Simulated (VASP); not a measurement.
Crystal: In2SbN.

```
CELL_PARAMETERS angstrom
4.35398 0.00000 0.00000
0.00000 4.35398 0.00000
0.00000 0.00000 6.13441
ATOMIC_POSITIONS crystal
In 0.00000 0.50000 0.23337
In 0.50000 0.00000 0.76663
Sb 0.00000 0.00000 0.00000
N 0.50000 0.50000 0.50000
```

The cell was generated, and may not be a known phase.

```yaml
Program: VASP 6.6.1
Task: relaxation of cell and atoms
Functional: PBE
Potentials_or_basis: VASP PAW PBE potentials, release 64 (In_d, Sb, N)
Cutoff: 600 eV
k_mesh: 4 × 4 × 4
Occupations: gaussian, width 0.1 eV
Spin: no spin polarisation
```

At the start: pressure 0.8 GPa; volume 29.07 Å³/atom.

Q: Where does the relaxation end?

A: Over 22 steps the energy falls by 722.1 meV/atom and the volume is 24.35 Å³/atom (-16.2 %); space group P-4m2 (No. 115, to 0.1 Å) before and after.

Step by step:
```tsv
step	energy change (eV)	largest force (eV/Å)	pressure (GPa)	volume (Å³)
1	0.0000	4.2558	0.80	116.29
2	-1.3073	2.2493	-4.13	118.71
3	-1.7625	0.1376	-7.40	121.98
4	-2.3775	0.5659	1.06	96.80
5	-2.4028	0.4364	-1.07	100.28
6	-2.4577	0.1898	-0.34	99.39
7	-2.4891	0.1931	0.72	98.18
8	-2.5347	0.4072	-0.13	99.86
9	-2.6094	0.9002	-2.58	104.39
10	-2.6104	0.8056	-2.10	103.51
11	-2.6243	0.8394	-2.19	103.57
12	-2.6614	0.9164	-2.43	103.65
13	-2.7001	0.9087	-2.92	103.51
14	-2.7504	0.8182	-2.18	101.81
15	-2.8520	0.4857	0.56	96.78
16	-2.5660	1.1971	9.39	86.99
17	-2.8611	0.3073	1.40	95.47
18	-2.8614	0.2557	1.64	95.12
19	-2.8777	0.0026	1.44	95.32
20	-2.8796	0.1354	1.36	95.43
21	-2.8878	0.0474	0.38	96.81
22	-2.8885	0.0107	-0.02	97.41
```

Final structure:
```yaml
crystal:
  lattice:
    - [3.68403, 0.00000, 0.00000]
    - [0.00000, 3.68403, 0.00000]
    - [0.00000, 0.00000, 7.17696]
  atoms:
    - { symbol: In, position: [0.00000, 0.50000, 0.32832] }
    - { symbol: In, position: [0.50000, 0.00000, 0.67168] }
    - { symbol: Sb, position: [0.00000, 0.00000, 0.00000] }
    - { symbol: N, position: [0.50000, 0.50000, 0.50000] }
```

Caveat: the k points lie up to 0.43 Å⁻¹ apart in the final cell, too coarse for converged energies and pressures of a metal; the volume moved by over 15 % at a fixed basis, so the end points are rough.

Timing: the PBE cell relaxation behind this (4 atoms in its input) took 15 min (wall time) on one MPI rank of Intel Xeon Platinum 8259CL (Skylake/Cascade Lake). Launch command: `mpirun -np 1 vasp_std > vasp.out`. The host was shared, so the time is rough.
